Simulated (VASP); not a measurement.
A run of VASP 6.6.1 is set up as follows.

INCAR

```
  ALGO = Normal
  DIPOL = 0.5 0.5 0.493
  EDIFF = 1E-6
  ENCUT = 400
  GGA_COMPAT = False
  IDIPOL = 3
  ISIF = 2
  ISMEAR = 0
  LASPH = True
  LCHARG = False
  LDIPOL = True
  LREAL = False
  LWAVE = False
  NBANDS = 47
  NELM = 120
  NELMDL = -8
  PREC = Accurate
  SIGMA = 0.1
```

The input KPOINTS:

```
k-points
0
Gamma
  8 8 1
```

The input POSCAR:

```
Ti3Pt4
1.0
    3.1920000000      0.0000000000      0.0000000000
    0.0000000000      3.1920000000      0.0000000000
    0.0000000000      0.0000000000     26.5759998445
Pt Ti
4 3
Direct
    0.0000000000      0.0000000000      0.3198374492
    0.0000000000      0.0000000000      0.4399458199
    0.0000000000      0.0000000000      0.5474871635
    0.0000000000      0.0000000000      0.6576984271
    0.5000000000      0.5000000000      0.3798916293
    0.5000000000      0.5000000000      0.4941797763
    0.5000000000      0.5000000000      0.6112025284
```

Potentials or basis: VASP PAW LDA potentials, release 64 (Pt, Ti_sv).

Launch:

```sh
$ cat potpaw_LDA.64/Pt/POTCAR potpaw_LDA.64/Ti_sv/POTCAR > POTCAR
$ mpirun -np 1 vasp_std > vasp.out
```

Problem. What does it give for the band gap on the k mesh?

Solution. Zero (bands 38 and 39 overlap by 0.58 eV).

Problem. Predict the largest force.

Solution. 1.921 eV/Å.

Forces in eV/Å, atoms in the order of the input:
```
Pt   0.000  0.000  1.800
Pt   0.000  0.000  0.057
Pt   0.000  0.000  0.034
Pt   0.000  0.000  0.062
Ti   0.000  0.000 -1.921
Ti   0.000  0.000  0.007
Ti   0.000  0.000 -0.039
```

Caveat: spin-orbit coupling is left out, which moves the levels of the heavy elements.

Timing: the LDA single point behind this (7 atoms in its input) took 9.8 min of wall time on one MPI rank of Intel Xeon 8259CL. The host was shared with other jobs.
